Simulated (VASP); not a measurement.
Here is a VASP 6.6.1 calculation.

INCAR

```
  PREC = Accurate
  ENCUT = 600
  EDIFF = 1E-7
  ISMEAR = 0
  SIGMA = 0.1
  LREAL = False
  LASPH = True
  NELM = 60
  ALGO = Fast
  ISIF = 4
  LWAVE = False
  LCHARG = False
  GGA = PE
  IBRION = 2
  NSW = 50
  EDIFFG = -0.01
```

KPOINTS

```
Automatic mesh
0
Gamma
  12 12 8
```

POSCAR

```
Al3Co2Ru
1.0
    4.1909885616      0.0000000000      0.0000000000
   -2.0954942808      3.6295025613      0.0000000000
    0.0000000000      0.0000000000      5.1440383049
Al Co Ru
3 2 1
Direct
    0.3333333333      0.6666666667      0.3258870689
    0.6666666667      0.3333333333      0.6741129311
    0.0000000000      0.0000000000      0.0000000000
    0.3333333333      0.6666666667      0.8366864697
    0.6666666667      0.3333333333      0.1633135303
    0.0000000000      0.0000000000      0.5000000000
```

Potentials or basis: VASP PAW PBE potentials, release 64 (Al, Co, Ru_pv).

Launch:

```sh
$ cat potpaw_PBE.64/Al/POTCAR potpaw_PBE.64/Co/POTCAR potpaw_PBE.64/Ru_pv/POTCAR > POTCAR
$ mpirun -np 1 vasp_std > vasp.out
```

What does it give for the band gap on the k mesh?

Zero (an odd number of electrons rules out a gap without spin polarisation).

Final structure:
```xyz
6
Lattice="4.1913 0.0000 0.0000 -2.0957 3.6298 0.0000 0.0000 0.0000 5.1432" Properties=species:S:1:pos:R:3 pbc="T T T"
Al    0.0000    2.4199    1.6779
Al    2.0957    1.2099    3.4654
Al    0.0000    0.0000    0.0000
Co    0.0000    2.4199    4.3023
Co    2.0957    1.2099    0.8409
Ru    0.0000    0.0000    2.5716
```

Caveat: the run has no spin polarisation. Spin polarisation is off, so any magnetic state and its effect on volume and gap are missing.

Time and hardware: the PBE cell relaxation behind this (6 atoms in its input) took 5.1 min (wall time) on one MPI rank of Intel Xeon 6975P-C (Granite Rapids). The host was shared, so the time is rough.
